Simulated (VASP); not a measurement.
# La2SnO (R-3m) in VASP: single point with PBE

Aim: the single point of La2SnO with PBE.

Everything below comes from runs of VASP 6.6.1. Logs are shortened: lines on timing, memory, paths and dates and some standing lists are left out, and cuts for length are marked.

**1. The cell of the first run**

Symmetry: R-3m, No. 166, trigonal system. Conventional cell: a = 3.835 Å, b = 3.835 Å, c = 23.303 Å, α = 90.00°, β = 90.00°, γ = 120.00°. Within 3.6 Å of La (site symmetry 3m) lie 3 O at 2.62 Å and 3 Sn at 3.33 Å and 3 La at 3.57 Å. Within 4.5 Å of Sn (site symmetry -3m) lie 6 La at 3.33 Å and 6 Sn at 3.84 Å and 6 O at 4.47 Å. O (site symmetry -3m) has 6 La at 2.62 Å within 3.5 Å.

The cell was generated, and may not be a known phase.

**2. Single point, PBE**

Contents of INCAR:

```
SYSTEM = La2SnO
ALGO     = Normal         ! electronic algorithm
EDIFF    = 1E-6           ! SCF threshold, eV
ENCUT    = 600            ! plane-wave cutoff, eV
GGA      = PE             ! functional
GGA_COMPAT= .FALSE.      
ISIF     = 2              ! what is computed and relaxed
ISMEAR   = 0              ! smearing method
LASPH    = .TRUE.         ! aspherical terms in the spheres
LCHARG   = .FALSE.        ! write CHGCAR
LMAXMIX  = 6              ! l up to which the mixer works
LREAL    = .FALSE.        ! projectors in reciprocal space
LWAVE    = .FALSE.        ! write WAVECAR
NBANDS   = 29             ! bands
NELM     = 200            ! most SCF steps
PREC     = Accurate       ! precision mode
SIGMA    = 0.15           ! smearing width, eV
```

Contents of KPOINTS:

```
k-points
0
G
  4 4 4
  0 0 0
```

Contents of POSCAR:

```
La2SnO
1.0
    1.9175974933      1.1071254290      7.7677302719
   -1.9175974933      1.1071254290      7.7677302719
    0.0000000000     -2.2142508579      7.7677302719
La Sn O
2 1 1
Direct
    0.7266840676      0.7266840676      0.7266840676
    0.2733159324      0.2733159324      0.2733159324
    0.5000000000      0.5000000000      0.5000000000
    0.0000000000      0.0000000000      0.0000000000
```

Potentials or basis: VASP PAW PBE potentials, release 64 (La, Sn_d, O).

Run with:

```sh
$ cat potpaw_PBE.64/La/POTCAR potpaw_PBE.64/Sn_d/POTCAR potpaw_PBE.64/O/POTCAR > POTCAR
$ mpirun -np 1 vasp_std > vasp.out
```

OUTCAR:

```text
SYSTEM = La2SnO
   EDIFF = 1E-6
   ENCUT = 600
   GGA = PE
   ISIF = 2
   ISMEAR = 0
   LASPH = .TRUE.
   LREAL = .FALSE.
   NELM = 200
   PREC = Accurate

 ion  position               nearest neighbor table
   1  0.727  0.727  0.727-   4 2.62   4 2.62   4 2.62   3 3.33   3 3.33   3 3.33   2 3.57   2 3.57
                             2 3.57
   2  0.273  0.273  0.273-   4 2.62   4 2.62   4 2.62   3 3.33   3 3.33   3 3.33   1 3.57   1 3.57
                             1 3.57
   3  0.500  0.500  0.500-   2 3.33   2 3.33   1 3.33   1 3.33   2 3.33   1 3.33
   4  0.000  0.000  0.000-   1 2.62   1 2.62   2 2.62   2 2.62   1 2.62   2 2.62

  LATTYP: Found a trigonal (rhomboedric) cell.
 ALAT       =     8.0771616573
 COS(alpha) =     0.8872731550

  Lattice vectors:

 A1 = (   1.9175974933,   1.1071254290,   7.7677302719)
 A2 = (  -1.9175974933,   1.1071254290,   7.7677302719)
 A3 = (   0.0000000000,  -2.2142508579,   7.7677302719)

Analysis of symmetry for initial positions (statically):
=====================================================================
 Subroutine PRICEL returns:
 Original cell was already a primitive cell.

 Routine SETGRP: Setting up the symmetry group for a
 trigonal (rhombohedral) supercell.

 Subroutine GETGRP returns: Found 12 space group operations
 (whereof 12 operations were pure point group operations)
 out of a pool of 12 trial point group operations.

The static configuration has the point symmetry D_3d.

Analysis of symmetry for dynamics (positions and initial velocities):
=====================================================================
 Subroutine PRICEL returns:
 Original cell was already a primitive cell.

 Routine SETGRP: Setting up the symmetry group for a
 trigonal (rhombohedral) supercell.

 Subroutine GETGRP returns: Found 12 space group operations
 (whereof 12 operations were pure point group operations)
 out of a pool of 12 trial point group operations.

The dynamic configuration has the point symmetry D_3d.

 Subroutine INISYM returns: Found 12 space group operations
 (whereof 12 operations are pure point group operations),
 and found     1 'primitive' translations

----------------------------------------------------------------------------------------

                                     Primitive cell

  volume of cell :      98.9463

  direct lattice vectors                    reciprocal lattice vectors
     1.917597493  1.107125429  7.767730272     0.260742936  0.150540004  0.042912578
    -1.917597493  1.107125429  7.767730272    -0.260742936  0.150540004  0.042912578
     0.000000000 -2.214250858  7.767730272     0.000000000 -0.301080008  0.042912578

  length of vectors
     8.077161657  8.077161657  8.077161657     0.304122773  0.304122773  0.304122773

  position of ions in fractional coordinates (direct lattice)
     0.726684068  0.726684068  0.726684068
     0.273315932  0.273315932  0.273315932
     0.500000000  0.500000000  0.500000000
     0.000000000  0.000000000  0.000000000

  ion indices of the primitive-cell ions
   primitive index   ion index
                 1           1
                 2           2
                 3           3
                 4           4

----------------------------------------------------------------------------------------

 KPOINTS: k-points

Automatic generation of k-mesh.
 Grid dimensions read from file:
 generate k-points for:    4    4    4

 Generating k-lattice:

  Cartesian coordinates                     Fractional coordinates (reciprocal lattice)
     0.065185734  0.037635001  0.010728145     0.250000000  0.000000000 -0.000000000
    -0.065185734  0.037635001  0.010728145     0.000000000  0.250000000 -0.000000000
     0.000000000 -0.075270002  0.010728145    -0.000000000 -0.000000000  0.250000000

  Length of vectors
     0.076030693  0.076030693  0.076030693

  Shift w.r.t. Gamma in fractional coordinates (k-lattice)
     0.000000000  0.000000000  0.000000000

 Subroutine IBZKPT returns following result:
 ===========================================

 Found     13 irreducible k-points:

 Following reciprocal coordinates:
            Coordinates               Weight
  0.000000  0.000000  0.000000      1.000000
  0.250000  0.000000  0.000000      6.000000
  0.500000  0.000000  0.000000      3.000000
  0.250000  0.250000  0.000000      6.000000
  0.500000  0.250000  0.000000     12.000000
 -0.250000  0.250000  0.000000      6.000000
  0.500000  0.500000  0.000000      3.000000
  0.250000  0.250000  0.250000      2.000000
  0.500000  0.250000  0.250000      6.000000
 -0.250000  0.250000  0.250000      6.000000
  0.500000  0.500000  0.250000      6.000000
 -0.250000  0.500000  0.250000      6.000000
  0.500000  0.500000  0.500000      1.000000
   k-points           NKPTS =     13   k-points in BZ     NKDIM =     13   number of bands    NBANDS=     29
   number of dos      NEDOS =    301   number of ions     NIONS =      4
   total plane-waves  NPLWV = 343000
   dimension x,y,z NGX =    70 NGY =   70 NGZ =   70
   dimension x,y,z NGXF=   140 NGYF=  140 NGZF=  140
   ions per type =               2   1   1
   NGX,Y,Z   is equivalent  to a cutoff of  14.41, 14.41, 14.41 a.u.
   NGXF,Y,Z  is equivalent  to a cutoff of  28.82, 28.82, 28.82 a.u.
 SYSTEM =  La2SnO
   PREC   = accura    normal or accurate (medium, high low for compatibility)
   ISTART =      0    job   : 0-new  1-cont  2-samecut
   ICHARG =      2    charge: 1-file 2-atom 10-const
   ISPIN  =      1    spin polarized calculation?
   LNONCOLLINEAR =      F non collinear calculations
   LSORBIT =      F    spin-orbit coupling
   LASPH  =      T    aspherical Exc in radial PAW
   ENCUT  =  600.0 eV  44.10 Ry    6.64 a.u.  16.13 16.13 16.13*2*pi/ulx,y,z
   NELM   =    200;   NELMIN=  2; NELMDL= -5     # of ELM steps
   EDIFF  = 0.1E-05   stopping-criterion for ELM
   LREAL  =      F    real-space projection
   EDIFFG = 0.1E-04   stopping-criterion for IOM
   NSW    =      0    number of steps for IOM
   IBRION =     -1    ionic relax: 0-MD 1-quasi-New 2-CG
   NFREE  =      0    steps in history (QN), initial steepest desc. (CG)
   ISIF   =      2    stress and relaxation
   ISYM   =      2    0-nonsym 1-usesym 2-fastsym
   POTIM  = 0.5000    time-step for ionic-motion
   TEBEG  =    0.0;   TEEND  =   0.0 temperature during run
   PSTRESS=    0.0 pullay stress
   NELECT =      42.0000    total number of electrons
   NUPDOWN=      -1.0000    fix difference up-down
   EMIN   =  10.00;   EMAX   =-10.00  energy-range for DOS
   EFERMI =   0.00;   METHOD = LEGACY
   ISMEAR =     0;   SIGMA  =   0.15  broadening in eV -4-tet -1-fermi 0-gaus
   EFERMI_NEDOS =   21; number of points for ismear=-14 and -15
   IALGO  =     38    algorithm
   IMIX   =      4    mixing-type and parameters
     AMIX     =   0.40;   BMIX     =  1.00
     AMIX_MAG =   1.60;   BMIX_MAG =  1.00
  volume/ion in A,a.u.               =      24.74       166.93
  Fermi-wavevector in a.u.,A,eV,Ry     =   1.230339  2.325003 20.595594  1.513733
  Thomas-Fermi vector in A             =   2.365191
   LORBIT       =      0    0 simple, 1 ext, 2 COOP (PROOUT), +10 PAW based schemes
   GGA     = PE    functional components
   LHFCALC =     F    Hartree Fock is set to
   AEXX    =    0.0000 exact exchange contribution
   IVDW    =     0    specifies the selected vdW correction
   LEPSILON=     F    determine dielectric tensor
   LRPA    =     F    only Hartree local field effects (RPA)
 non-spin polarized calculation
 Gauss-broadening in eV      SIGMA  =   0.15
  energy-cutoff  :      600.00
  volume of cell :       98.95
 maximum number of plane-waves:      3344
 NGX is ok and might be reduce to    70

 number of electron      41.9999999 magnetization

 Free energy of the ion-electron system (eV)
  ---------------------------------------------------
  ext. energy  EPLUGINS =         0.00000000
  ---------------------------------------------------
  free energy    TOTEN  =       -25.31256557 eV

  energy without entropy =      -25.27525483  energy(sigma->0) =      -25.29391020

 E-fermi :   8.6076     XC(G=0): -10.2547

 val. band max:        8.5812009660   @ k =  -0.2500   0.2500   0.0000
 cond. band min:       8.6309440664   @ k =   0.2500   0.2500   0.2500
 fundamental gap:      0.0497431003
 Fermi energy:         8.6075959626

 k-point     1 :       0.0000    0.0000    0.0000
  band No.  band energies     occupation
      1     -24.2541      2.00000
      2     -24.0513      2.00000
      3     -12.2062      2.00000
      4     -12.2062      2.00000
      5     -12.0967      2.00000
      6     -12.0967      2.00000
[... 21 lines left out ...]
     28      10.5801      0.00000
     29      10.6612      0.00000

 k-point     2 :       0.2500    0.0000    0.0000
  band No.  band energies     occupation
      1     -24.1700      2.00000
      2     -24.0209      2.00000
      3     -12.2101      2.00000
      4     -12.1850      2.00000
      5     -12.1105      2.00000
      6     -12.1000      2.00000
[... 21 lines left out ...]
     28      10.6186      0.00000
     29      10.7707      0.00000

 k-point     3 :       0.5000    0.0000    0.0000
  band No.  band energies     occupation
      1     -24.0667      2.00000
      2     -24.0072      2.00000
      3     -12.2147      2.00000
      4     -12.1641      2.00000
      5     -12.1237      2.00000
      6     -12.1029      2.00000
[... 21 lines left out ...]
     28      10.6807      0.00000
     29      10.7253      0.00000

 k-point     4 :       0.2500    0.2500    0.0000
  band No.  band energies     occupation
      1     -24.1698      2.00000
      2     -24.0211      2.00000
      3     -12.2098      2.00000
      4     -12.1850      2.00000
      5     -12.1095      2.00000
      6     -12.1000      2.00000
[... 21 lines left out ...]
     28      10.6506      0.00000
     29      10.7893      0.00000

 k-point     5 :       0.5000    0.2500    0.0000
  band No.  band energies     occupation
      1     -24.0692      2.00000
      2     -24.0048      2.00000
      3     -12.2008      2.00000
      4     -12.1771      2.00000
      5     -12.1179      2.00000
      6     -12.1090      2.00000
[... 21 lines left out ...]
     28      10.6603      0.00000
     29      10.7242      0.00000

 k-point     6 :      -0.2500    0.2500    0.0000
  band No.  band energies     occupation
      1     -24.0693      2.00000
      2     -24.0048      2.00000
      3     -12.2004      2.00000
      4     -12.1774      2.00000
      5     -12.1176      2.00000
      6     -12.1101      2.00000
[... 21 lines left out ...]
     28      10.6491      0.00000
     29      10.7479      0.00000

 k-point     7 :       0.5000    0.5000    0.0000
  band No.  band energies     occupation
      1     -24.0665      2.00000
      2     -24.0074      2.00000
      3     -12.2145      2.00000
      4     -12.1640      2.00000
      5     -12.1224      2.00000
      6     -12.1027      2.00000
[... 21 lines left out ...]
     28      10.5670      0.00000
     29      10.7853      0.00000

 k-point     8 :       0.2500    0.2500    0.2500
  band No.  band energies     occupation
      1     -24.2534      2.00000
      2     -24.0520      2.00000
      3     -12.2062      2.00000
      4     -12.2062      2.00000
      5     -12.0967      2.00000
      6     -12.0967      2.00000
[... 21 lines left out ...]
     28      10.5856      0.00000
     29      10.6136      0.00000

 k-point     9 :       0.5000    0.2500    0.2500
  band No.  band energies     occupation
      1     -24.1695      2.00000
      2     -24.0214      2.00000
      3     -12.2111      2.00000
      4     -12.1849      2.00000
      5     -12.1118      2.00000
      6     -12.1000      2.00000
[... 21 lines left out ...]
     28      10.5845      0.00000
     29      10.6556      0.00000

 k-point    10 :      -0.2500    0.2500    0.2500
  band No.  band energies     occupation
      1     -24.0666      2.00000
      2     -24.0073      2.00000
      3     -12.2146      2.00000
      4     -12.1640      2.00000
      5     -12.1231      2.00000
      6     -12.1028      2.00000
[... 21 lines left out ...]
     28      10.5950      0.00000
     29      10.7607      0.00000

 k-point    11 :       0.5000    0.5000    0.2500
  band No.  band energies     occupation
      1     -24.1693      2.00000
      2     -24.0216      2.00000
      3     -12.2108      2.00000
      4     -12.1849      2.00000
      5     -12.1108      2.00000
      6     -12.0999      2.00000
[... 21 lines left out ...]
     28      10.6260      0.00000
     29      10.7037      0.00000

 k-point    12 :      -0.2500    0.5000    0.2500
  band No.  band energies     occupation
      1     -24.0692      2.00000
      2     -24.0049      2.00000
      3     -12.2011      2.00000
      4     -12.1768      2.00000
      5     -12.1183      2.00000
      6     -12.1080      2.00000
[... 21 lines left out ...]
     28      10.6308      0.00000
     29      10.6906      0.00000

 k-point    13 :       0.5000    0.5000    0.5000
  band No.  band energies     occupation
      1     -24.2528      2.00000
      2     -24.0527      2.00000
      3     -12.2062      2.00000
      4     -12.2062      2.00000
      5     -12.0966      2.00000
      6     -12.0966      2.00000
[... 21 lines left out ...]
     28      10.5908      0.00000
     29      10.5913      0.00000

------------------------ aborting loop because EDIFF is reached ----------------------------------------

  FORCE on cell =-STRESS in cart. coord.  units (eV):
  Direction    XX          YY          ZZ          XY          YZ          ZX
  --------------------------------------------------------------------------------------
  -------------------------------------------------------------------------------------
  Total        0.0217900      0.0217900      0.3508333      0.0000000      0.0000000      0.0000000
  in kB        0.3528324      0.3528324      5.6808290      0.0000000      0.0000000      0.0000000
  external PRESSURE =       2.1288313 kB  Pullay stress =       0.0000000 kB

 VOLUME and BASIS-vectors are now :
 -----------------------------------------------------------------------------
  energy-cutoff  :      600.00
  volume of cell :       98.95
      direct lattice vectors                 reciprocal lattice vectors
     1.917597493  1.107125429  7.767730272     0.260742936  0.150540004  0.042912578
    -1.917597493  1.107125429  7.767730272    -0.260742936  0.150540004  0.042912578
     0.000000000 -2.214250858  7.767730272     0.000000000 -0.301080008  0.042912578

 POSITION                                       TOTAL-FORCE (eV/Angst)
 -----------------------------------------------------------------------------------
      0.00000      0.00000     16.93406        -0.000000     -0.000000     -0.009779
      0.00000      0.00000      6.36913        -0.000000      0.000000      0.009779
      0.00000      0.00000     11.65160         0.000000     -0.000000      0.000000
      0.00000      0.00000      0.00000        -0.000000     -0.000000     -0.000000
 -----------------------------------------------------------------------------------
    total drift:                               -0.000000     -0.000000     -0.000000

  FREE ENERGIE OF THE ION-ELECTRON SYSTEM (eV)
  ---------------------------------------------------
  free  energy   TOTEN  =       -25.3125655726 eV

  energy  without entropy=      -25.2752548298  energy(sigma->0) =      -25.29391020
```

It took 5.3 min on 1 thread of Intel Xeon 8481C, shared host; peak memory 0.66 GiB.

What came out:

| Quantity | Value |
| --- | --- |
| Free energy | -25.3126 eV |
| Pressure | 0.2 GPa |
| Largest force | 0.010 eV/Å |
| Band gap on the k mesh | zero (bands 21 and 22 overlap by 1.14 eV) |

Forces on the atoms (eV/Å):
```
La   0.000  0.000 -0.010
La   0.000  0.000  0.010
Sn   0.000  0.000  0.000
O    0.000  0.000  0.000
```

Stress tensor (GPa, compression positive):
```
0.04 0.00 0.00
0.00 0.04 0.00
0.00 0.00 0.57
```

Caveat: the k points lie up to 0.48 Å⁻¹ apart, too coarse for converged energies and pressures of a metal; spin-orbit coupling is left out, which moves the levels of the heavy elements.

The gap in the log of VASP goes by the Fermi energy; the results here count the filled bands.